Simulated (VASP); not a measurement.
Here is a VASP 6.6.1 calculation.

File INCAR:

```
SYSTEM = Ca
ALGO = Normal
EDIFF = 1E-6
ENCUT = 500
GGA = PE
GGA_COMPAT = .FALSE.
ISIF = 2
ISMEAR = 1
LASPH = .TRUE.
LCHARG = .FALSE.
LREAL = .FALSE.
LWAVE = .FALSE.
NBANDS = 11
NELM = 120
PREC = Accurate
SIGMA = 0.1
```

KPOINTS

```
k-points
0
G
  6 6 6
  0 0 0
```

POSCAR

```
Ca
1.0
    0.0000000000      2.7530707779      2.7530707779
    2.7530707779      0.0000000000      2.7530707779
    2.7530707779      2.7530707779      0.0000000000
Ca
1
Direct
    0.0000000000      0.0000000000      0.0000000000
```

Potentials or basis: VASP PAW PBE potentials, release 64 (Ca_sv).

Run with:

```sh
$ cat potpaw_PBE.64/Ca_sv/POTCAR > POTCAR
$ mpirun -np 1 vasp_std > vasp.out
```

Task: Predict the band gap on the k mesh.

Result: Zero (bands 5 and 6 overlap by 0.16 eV).

Task: Estimate the pressure.

Result: 0.0 GPa.

The PBE single point behind this took 4.9 s (wall time) on one MPI rank of AMD EPYC 7R43 (Zen 3). The host was shared with other jobs, which can slow a run.
